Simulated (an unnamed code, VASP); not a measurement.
## HC6: VASP beside the unnamed code

```
CELL_PARAMETERS angstrom
4.93269 0.00000 0.00000
0.00000 8.52230 0.00000
0.00000 0.00000 22.94161
ATOMIC_POSITIONS crystal
C 0.00000 0.00000 0.17436
C 0.50000 0.00000 0.17436
C 0.25000 0.00000 0.20539
C 0.75000 0.00000 0.20539
C 0.25000 0.00000 0.26746
C 0.75000 0.00000 0.26746
C 0.00000 0.00000 0.29771
C 0.50000 0.00000 0.29771
C 0.00000 0.00000 0.36262
C 0.50000 0.00000 0.36262
C 0.25000 0.00000 0.38976
C 0.75000 0.00000 0.38976
H 0.15685 0.00000 0.47911
H 0.34315 0.00000 0.47911
```

Alike in both runs: task single point; functional PBE; k mesh 6 × 3 × 1; occupations gaussian, width 0.1 eV; no spin polarisation.

```csv
,VASP,unnamed code
version,VASP 6.6.1,unnamed code
potentials or method,"VASP PAW PBE potentials, release 64 (C, H)","scalar-relativistic, plane waves, PAW"
plane-wave cutoff (eV),520,420
valence electrons in the cell,50,50
```

The unnamed code gave:

```
gap on the k mesh at the Fermi level (eV) : 0.04
least direct gap on the mesh (eV)         : 0.04
rms of the force components (eV/Å)        : 1.053
```

Estimate VASP's values.

gap on the k mesh at the Fermi level (eV): 0.04; least direct gap on the mesh (eV): 0.04; rms of the force components (eV/Å): 1.049.

Atom by atom the forces differ by 0.014 eV/Å (rms over components).

Cost of the runs:

|  | VASP | unnamed code |
| --- | --- | --- |
| wall time | not given | 45 s |
| run on | 1 core | 1 thread |
| processor | AMD EPYC 7R13 (Zen 3) | Arm Neoverse V2 |
| launch command | `mpirun -np 1 vasp_std > vasp.out` | `dft run input.yaml --threads 1 --pin off --max-ram 3072MiB --backend cpu --events-out ev --progress --plain --runs-dir out` |

Each run was timed once on a shared host, so it is rough. A time includes anything else that the run computed. The unnamed code was a development build. These times show the scale of the cost.
